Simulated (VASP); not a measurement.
Write the native input for VASP 6.6.1 that does the following.

```yaml
Task: single point
Functional: PBE
Potentials_or_basis: VASP PAW PBE potentials, release 64 (Fe)
Cutoff: 520 eV
k_mesh: 11 × 11 × 1
Occupations: fermi-dirac, width 0.1 eV
Spin: collinear spin, ferromagnetic start
Starting_moments: "[2.5, 2.5, 2.5, 2.5, 2.5] μB"
Dipole_correction: yes
Further_INCAR_settings: ALGO = Normal; EDIFF = 1e-06; NBANDS = 32
```

The structure of Fe lies in POSCAR:

```
Fe
1.0
    4.0041382692      0.0000000000      0.0000000000
   -2.0020691346      3.4676854614      0.0000000000
    0.0000000000      0.0000000000     19.2694000000
Fe
5
Direct
    0.8333333333      0.1666666667      0.4197957769
    0.1666666667      0.8333333333      0.4611708625
    0.5000000000      0.5000000000      0.4999999792
    0.8333333333      0.1666666667      0.5388291586
    0.1666666667      0.8333333333      0.5802042228
```

One way to write it, as run:

INCAR

```
PREC = Accurate ; ENCUT = 520
EDIFF = 1E-6 ; ISMEAR = -1
SIGMA = 0.1 ; LREAL = F
LASPH = T ; NELM = 150
ALGO = Normal ; ISIF = 2
LWAVE = F ; LCHARG = T
ISPIN = 2 ; MAGMOM = 2.5 2.5 2.5 2.5 2.5
LORBIT = 11 ; LMAXMIX = 4
LDIPOL = T ; IDIPOL = 3
DIPOL = 0.5 0.5 0.500 ; GGA = PE
LELF = T ; LVHAR = T
LVACPOTAV = T ; NBANDS = 32
```

KPOINTS

```
regular mesh
0
Gamma
  11 11 1
```

Potentials or basis: VASP PAW PBE potentials, release 64 (Fe).

Launch:

```console
$ cat potpaw_PBE.64/Fe/POTCAR > POTCAR
$ mpirun -np 1 vasp_std > vasp.out
```

It gave:

```yaml
Largest_force: 0.019 eV/Å
Net_moment: 13.31 μB per cell
Site_moments: Fe +2.86, +2.32, +2.53 (each value once) μB
Valence_electrons_inside_the_program's_atomic_spheres: Fe 6.98, 7.28, 7.16 (each value once)
```

Run time: 15 min on 1 thread of Oxide Virtual Turin-like Processor, with other jobs on the host, peak memory 0.51 GiB.
